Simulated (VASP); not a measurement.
# Ti11GaO24 (a cell with a defect) in VASP: single point with PBE

Aim: the single point of Ti11GaO24 (a cell with a defect) with PBE.

All numbers are computed with VASP 6.6.1; they aren't measurements. Logs are shortened: lines on timing, memory, paths and dates and some standing lists are left out, and cuts for length are marked.

**1. The cell of the first run**

The cell holds a defect, 36 atoms: a = 6.494 Å, b = 6.494 Å, c = 8.872 Å, α = 90.00°, β = 90.00°, γ = 90.00°.

**2. Single point, PBE**

Input file INCAR:

```
PREC = Accurate ; ENCUT = 520
EDIFF = 1E-6 ; ISMEAR = -1
SIGMA = 0.01 ; LREAL = Auto
LASPH = True ; NELM = 100
ALGO = Normal ; ISIF = 2
LWAVE = False ; LCHARG = False
GGA = PE ; NELECT = 290.0
NBANDS = 168
```

Input file KPOINTS:

```
Automatic mesh
0
Gamma
  3 3 2
```

Input file POSCAR:

```
Ti11GaO24
1.0
    4.5922000000      4.5922000000      0.0000000000
   -4.5922000000      4.5922000000      0.0000000000
    0.0000000000      0.0000000000      8.8722000000
Ga Ti O
1 11 24
Direct
    0.0000000000      0.0000000000      0.0000000000
    0.0000000000      0.0000000000      0.3308265122
    0.0000000000      0.0000000000      0.6691734878
    0.5000000000      0.5000000000      0.0000000000
    0.5000000000      0.5000000000      0.3334788439
    0.5000000000      0.5000000000      0.6665211561
    0.5000000000      0.0000000000      0.1645141155
    0.5000000000      0.0000000000      0.5000000000
    0.5000000000      0.0000000000      0.8354858845
    0.0000000000      0.5000000000      0.1663932407
    0.0000000000      0.5000000000      0.5000000000
    0.0000000000      0.5000000000      0.8336067593
    0.3063390491      0.0000000000      0.0000000000
    0.3051370106      0.0000000000      0.3338233004
    0.3051370106      0.0000000000      0.6661766996
    0.8034222110      0.5000000000      0.0000000000
    0.8028267170      0.5000000000      0.3344701769
    0.8028267170      0.5000000000      0.6655298231
    0.5000000000      0.3050328979      0.1667872549
    0.5000000000      0.3044607525      0.5000000000
    0.5000000000      0.3050328979      0.8332127451
    0.0000000000      0.8004698405      0.1702982447
    0.0000000000      0.8034271347      0.5000000000
    0.0000000000      0.8004698405      0.8297017553
    0.6936609509      0.0000000000      0.0000000000
    0.6948629894      0.0000000000      0.3338233004
    0.6948629894      0.0000000000      0.6661766996
    0.1965777890      0.5000000000      0.0000000000
    0.1971732830      0.5000000000      0.3344701769
    0.1971732830      0.5000000000      0.6655298231
    0.5000000000      0.6949671021      0.1667872549
    0.5000000000      0.6955392475      0.5000000000
    0.5000000000      0.6949671021      0.8332127451
    0.0000000000      0.1995301595      0.1702982447
    0.0000000000      0.1965728653      0.5000000000
    0.0000000000      0.1995301595      0.8297017553
```

Potentials or basis: VASP PAW PBE potentials, release 64 (Ga_d, Ti_sv, O).

Run with:

```
> cat potpaw_PBE.64/Ga_d/POTCAR potpaw_PBE.64/Ti_sv/POTCAR potpaw_PBE.64/O/POTCAR > POTCAR
> mpirun -np 1 vasp_std > vasp.out
```

OUTCAR:

```text
PREC = Accurate
   ENCUT = 520
   EDIFF = 1E-6
   ISMEAR = -1
   LREAL = Auto
   LASPH = True
   NELM = 100
   ISIF = 2
   GGA = PE
   NELECT = 290.0

 ion  position               nearest neighbor table
   1  0.000  0.000  0.000-  13 1.99  25 1.99  24 1.99  22 1.99  34 1.99  36 1.99
   2  0.000  0.000  0.331-  22 1.93  34 1.93  23 1.97  35 1.97  14 1.98  26 1.98
   3  0.000  0.000  0.669-  24 1.93  36 1.93  35 1.97  23 1.97  15 1.98  27 1.98
   4  0.500  0.500  0.000-  19 1.95  21 1.95  31 1.95  33 1.95  16 1.97  28 1.97
   5  0.500  0.500  0.333-  19 1.95  31 1.95  20 1.95  32 1.95  17 1.97  29 1.97
   6  0.500  0.500  0.667-  21 1.95  33 1.95  32 1.95  20 1.95  18 1.97  30 1.97
   7  0.500  0.000  0.165-  13 1.93  25 1.93  14 1.96  26 1.96  19 1.98  31 1.98   9 2.92
   8  0.500  0.000  0.500-  14 1.94  15 1.94  26 1.94  27 1.94  20 1.98  32 1.98
   9  0.500  0.000  0.835-  13 1.93  25 1.93  15 1.96  27 1.96  21 1.98  33 1.98   7 2.92
  10  0.000  0.500  0.166-  22 1.95  34 1.95  28 1.95  16 1.95  29 1.97  17 1.97
  11  0.000  0.500  0.500-  17 1.95  18 1.95  29 1.95  30 1.95  23 1.97  35 1.97
  12  0.000  0.500  0.834-  24 1.95  36 1.95  28 1.95  16 1.95  30 1.97  18 1.97
  13  0.306  0.000  0.000-   7 1.93   9 1.93   1 1.99
  14  0.305  0.000  0.334-   8 1.94   7 1.96   2 1.98
  15  0.305  0.000  0.666-   8 1.94   9 1.96   3 1.98
  16  0.803  0.500  0.000-  10 1.95  12 1.95   4 1.97
  17  0.803  0.500  0.334-  11 1.95  10 1.97   5 1.97
  18  0.803  0.500  0.666-  11 1.95  12 1.97   6 1.97
[... 16 lines left out ...]
  35  0.000  0.197  0.500-   2 1.97   3 1.97  11 1.97
  36  0.000  0.200  0.830-   3 1.93  12 1.95   1 1.99

  LATTYP: Found a simple tetragonal cell.
 ALAT       =     6.4943515211
 C/A-ratio  =     1.3661410183

  Lattice vectors:

 A1 = (   4.5922000000,   4.5922000000,   0.0000000000)
 A2 = (  -4.5922000000,   4.5922000000,   0.0000000000)
 A3 = (   0.0000000000,   0.0000000000,   8.8722000000)

Analysis of symmetry for initial positions (statically):
=====================================================================
 Subroutine PRICEL returns:
 Original cell was already a primitive cell.

 Routine SETGRP: Setting up the symmetry group for a
 simple tetragonal supercell.

 Subroutine GETGRP returns: Found  8 space group operations
 (whereof  8 operations were pure point group operations)
 out of a pool of 16 trial point group operations.

The static configuration has the point symmetry D_2h.

Analysis of symmetry for dynamics (positions and initial velocities):
=====================================================================
 Subroutine PRICEL returns:
 Original cell was already a primitive cell.

 Routine SETGRP: Setting up the symmetry group for a
[... 164 lines left out ...]
   ISYM   =      2    0-nonsym 1-usesym 2-fastsym
   POTIM  = 0.5000    time-step for ionic-motion
   TEBEG  =    0.0;   TEEND  =   0.0 temperature during run
   PSTRESS=    0.0 pullay stress
   NELECT =     290.0000    total number of electrons
   NUPDOWN=      -1.0000    fix difference up-down
   EMIN   =  10.00;   EMAX   =-10.00  energy-range for DOS
   EFERMI =   0.00;   METHOD = LEGACY
   ISMEAR =    -1;   SIGMA  =   0.01  broadening in eV -4-tet -1-fermi 0-gaus
   EFERMI_NEDOS =   21; number of points for ismear=-14 and -15
   IALGO  =     38    algorithm
   IMIX   =      4    mixing-type and parameters
     AMIX     =   0.40;   BMIX     =  1.00
     AMIX_MAG =   1.60;   BMIX_MAG =  1.00
  volume/ion in A,a.u.               =      10.39        70.15
  Fermi-wavevector in a.u.,A,eV,Ry     =   1.503742  2.841659 30.766019  2.261239
  Thomas-Fermi vector in A             =   2.614812
   LORBIT       =      0    0 simple, 1 ext, 2 COOP (PROOUT), +10 PAW based schemes
   GGA     = PE    functional components
   LHFCALC =     F    Hartree Fock is set to
   AEXX    =    0.0000 exact exchange contribution
   IVDW    =     0    specifies the selected vdW correction
   LEPSILON=     F    determine dielectric tensor
   LRPA    =     F    only Hartree local field effects (RPA)
 non-spin polarized calculation
  energy-cutoff  :      520.00
  volume of cell :      374.20
 maximum number of plane-waves:     10086
   NGX = 25   NGY = 25   NGZ = 33

 number of electron     289.9999991 magnetization

 Free energy of the ion-electron system (eV)
  ---------------------------------------------------
  ext. energy  EPLUGINS =         0.00000000
  ---------------------------------------------------
  free energy    TOTEN  =      -306.81938461 eV

  energy without entropy =     -306.81938461  energy(sigma->0) =     -306.81938461

 E-fermi :   5.1143     XC(G=0): -11.4508

 val. band max:        4.8183679547   @ k =   0.0000   0.0000   0.0000
 cond. band min:       6.5626132993   @ k =   0.0000   0.0000   0.0000
 fundamental gap:      1.7442453447
 Fermi energy:         5.1143261781

 k-point     1 :       0.0000    0.0000    0.0000
  band No.  band energies     occupation
      1     -52.2324      2.00000
      2     -52.1933      2.00000
      3     -52.1790      2.00000
      4     -52.1428      2.00000
      5     -52.1143      2.00000
      6     -52.1128      2.00000
[... 1269 lines left out ...]
    156       7.4606      0.00000
    157       7.6222      0.00000
 [bands above 157 left out]

------------------------ aborting loop because EDIFF is reached ----------------------------------------

  FORCE on cell =-STRESS in cart. coord.  units (eV):
  Direction    XX          YY          ZZ          XY          YZ          ZX
  --------------------------------------------------------------------------------------
  -------------------------------------------------------------------------------------
  Total       25.1003568     25.1003568     23.1708561      0.4981257      0.0000000      0.0000000
  in kB      107.4700796    107.4700796     99.2086991      2.1327828      0.0000000      0.0000000
  external PRESSURE =     104.7162861 kB  Pullay stress =       0.0000000 kB

 VOLUME and BASIS-vectors are now :
 -----------------------------------------------------------------------------
  energy-cutoff  :      520.00
  volume of cell :      374.20
      direct lattice vectors                 reciprocal lattice vectors
     4.592200000  4.592200000  0.000000000     0.108880275  0.108880275  0.000000000
    -4.592200000  4.592200000  0.000000000    -0.108880275  0.108880275  0.000000000
     0.000000000  0.000000000  8.872200000     0.000000000  0.000000000  0.112711616

 POSITION                                       TOTAL-FORCE (eV/Angst)
 -----------------------------------------------------------------------------------
      0.00000      0.00000      0.00000         0.000000     -0.000000      0.000000
      0.00000      0.00000      2.93516         0.000000     -0.000000      0.019773
      0.00000      0.00000      5.93704         0.000000     -0.000000     -0.019773
      0.00000      4.59220      0.00000         0.000000     -0.000000      0.000000
      0.00000      4.59220      2.95869         0.000000     -0.000000     -0.016296
      0.00000      4.59220      5.91351         0.000000     -0.000000      0.016296
[... 28 lines left out ...]
     -0.90270      0.90270      4.43610        -0.012109      0.012109      0.000000
     -0.91628      0.91628      7.36128        -0.014456      0.014456     -0.001981
 -----------------------------------------------------------------------------------
    total drift:                               -0.000000      0.000000     -0.000000

  FREE ENERGIE OF THE ION-ELECTRON SYSTEM (eV)
  ---------------------------------------------------
  free  energy   TOTEN  =      -306.8193846131 eV

  energy  without entropy=     -306.8193846131  energy(sigma->0) =     -306.81938461
```

stdout:

```text
POSCAR found type information on POSCAR GaTiO
 POSCAR found :  3 types and      36 ions
 scaLAPACK will be used
 LDA part: xc-table for (Slater+PW92), standard interpolation
 POSCAR, INCAR and KPOINTS ok, starting setup
 FFT: planning ... GRIDC
 FFT: planning ... GRID_SOFT
 FFT: planning ... GRID
 WAVECAR not read
 entering main loop
 the old and the new charge density differ
 old charge density:   289.00000 new  290.00000
    0.751E+01
```

Wall time 33 min (1 thread of Intel Xeon 8481C, shared host); peak memory 0.58 GiB.

Results:

| Property | Result |
| --- | --- |
| Free energy | -306.8194 eV |
| Largest force | 0.038 eV/Å |

Forces in eV/Å, atoms in the order of the input:
```
Ga   0.000  0.000  0.000
Ti   0.000  0.000  0.020
Ti   0.000  0.000 -0.020
Ti   0.000  0.000  0.000
Ti   0.000  0.000 -0.016
Ti   0.000  0.000  0.016
Ti   0.000  0.000  0.035
Ti   0.000  0.000  0.000
Ti   0.000  0.000 -0.035
Ti   0.000  0.000  0.010
Ti   0.000  0.000  0.000
Ti   0.000  0.000 -0.010
O   -0.027 -0.027  0.000
O   -0.016 -0.016 -0.002
O   -0.016 -0.016  0.002
O   -0.017 -0.017  0.000
O   -0.016 -0.016 -0.005
O   -0.016 -0.016  0.005
O    0.021 -0.021 -0.002
O    0.017 -0.017  0.000
O    0.021 -0.021  0.002
O    0.014 -0.014  0.002
O    0.012 -0.012  0.000
O    0.014 -0.014 -0.002
O    0.027  0.027  0.000
O    0.016  0.016 -0.002
O    0.016  0.016  0.002
O    0.017  0.017  0.000
O    0.016  0.016 -0.005
O    0.016  0.016  0.005
O   -0.021  0.021 -0.002
O   -0.017  0.017  0.000
O   -0.021  0.021  0.002
O   -0.014  0.014  0.002
O   -0.012  0.012  0.000
O   -0.014  0.014 -0.002
```

Levels at points of the mesh, in eV from the Fermi level:
| k point | band 143 | band 144 | band 145 | band 146 | band 147 | band 148 |
| --- | --- | --- | --- | --- | --- | --- |
| (0.00, 0.00, 0.00) | -0.78 | -0.77 | -0.30 | 1.45 | 1.55 | 1.73 |
| (0.00, 0.00, 0.50) | -0.91 | -0.49 | -0.48 | 1.89 | 1.93 | 1.94 |

Caveat: the cell carries a net charge on a neutralising background, which shifts energy and pressure; the cell is charged against a uniform background, so pressure and absolute levels hang on convention.
